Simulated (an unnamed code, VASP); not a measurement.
One calculation of C, two programs

The input INCAR:

```
PREC = Accurate
ENCUT = 520
EDIFF = 1E-7
ISMEAR = -1
SIGMA = 0.05
LREAL = False
LASPH = True
NELM = 80
ALGO = Normal
ISIF = 2
LWAVE = False
LCHARG = True
GGA = RE
LELF = True
LVHAR = True
NBANDS = 36
```

Contents of KPOINTS:

```
Automatic mesh
0
Gamma
  12 12 3
```

File POSCAR:

```
C
1.0
    2.4880133891      0.0000000000      0.0000000000
   -1.2440066945      2.1546827999      0.0000000000
    0.0000000000      0.0000000000     12.1887106107
C
12
Direct
    0.6666666667      0.3333333333      0.3541700000
    0.3333333333      0.6666666667      0.8541700000
    0.6666666667      0.3333333333      0.1458300000
    0.3333333333      0.6666666667      0.6458300000
    0.6666666667      0.3333333333      0.4791700000
    0.3333333333      0.6666666667      0.9791700000
    0.6666666667      0.3333333333      0.0208300000
    0.3333333333      0.6666666667      0.5208300000
    0.0000000000      0.0000000000      0.8125000000
    0.0000000000      0.0000000000      0.3125000000
    0.0000000000      0.0000000000      0.6875000000
    0.0000000000      0.0000000000      0.1875000000
```

The input input.yaml:

```yaml
crystal:
  lattice:
    - [2.4880133891, 0.0, 0.0]
    - [-1.2440066945, 2.1546827999, 0.0]
    - [0.0, 0.0, 12.1887106107]
  atoms:
    - { symbol: C, position: [0.6666666667, 0.3333333333, 0.35417] }
    - { symbol: C, position: [0.3333333333, 0.6666666667, 0.85417] }
    - { symbol: C, position: [0.6666666667, 0.3333333333, 0.14583] }
    - { symbol: C, position: [0.3333333333, 0.6666666667, 0.64583] }
    - { symbol: C, position: [0.6666666667, 0.3333333333, 0.47917] }
    - { symbol: C, position: [0.3333333333, 0.6666666667, 0.97917] }
    - { symbol: C, position: [0.6666666667, 0.3333333333, 0.02083] }
    - { symbol: C, position: [0.3333333333, 0.6666666667, 0.52083] }
    - { symbol: C, position: [0.0, 0.0, 0.8125] }
    - { symbol: C, position: [0.0, 0.0, 0.3125] }
    - { symbol: C, position: [0.0, 0.0, 0.6875] }
    - { symbol: C, position: [0.0, 0.0, 0.1875] }
hamiltonian:
  xc: revpbe
  pseudopotentials: { kind: paw }
kpoints:
  mp_grid: { grid: [12, 12, 3] }
scf:
  occupations: { method: fermi_dirac, width: 0.05 }
output:
  forces: true
  stress: true
  eigenvalues: true
```

Alike in both runs: task single point; functional revPBE; k mesh 12 × 12 × 3; occupations fermi-dirac, width 0.05 eV; no spin polarisation.

|  | VASP | unnamed code |
| --- | --- | --- |
| version | VASP 6.6.1 | unnamed code |
| potentials or method | VASP PAW PBE potentials, release 64 (C) | unnamed-code PAW |
| plane-wave cutoff (eV) | 520 | 420 |
| valence electrons in the cell | 48 | 48 |

The unnamed code gave:

```
gap on the k mesh at the Fermi level (eV)                     : 4.49
least direct gap on the mesh (eV)                             : 5.40
pressure (GPa)                                                : 26.4
traceless stress, the component that is largest in VASP (GPa) : 6.04
rms of the force components (eV/Å)                            : 0.163
```

Question: Estimate VASP's values.

Answer: gap on the k mesh at the Fermi level (eV): 4.48; least direct gap on the mesh (eV): 5.39; pressure (GPa): 27.1; traceless stress, the component that is largest in VASP (GPa): 6.05; rms of the force components (eV/Å): 0.163.

VASP's potentials were made for PBE, not for revPBE. Atom by atom the forces differ by 0.000 eV/Å (rms over components). With one functional, cell and mesh, what is left measures potentials, basis and numerics.

Noted on the unnamed code's run: odd divisions of the mesh miss points on the zone boundary, where band edges often lie, so the gap on the mesh can be too wide.

Time and hardware:

|  | VASP | unnamed code |
| --- | --- | --- |
| wall time | not given | 2.5 s |
| run on | 1 core | 2 threads |
| processor | AMD EPYC 7R13 (Zen 3) | Arm Neoverse V1 |
| launch command | `mpirun -np 1 vasp_std > vasp.out` | `dft run input.yaml --threads 2 --pin off --max-ram 5120MiB --backend cpu --events-out ev --progress --plain --runs-dir out` |

Each time is that of a single run on a shared host, so it is rough. A run may also have computed things that aren't shown. The unnamed code was a development build. These times show the scale of the cost.
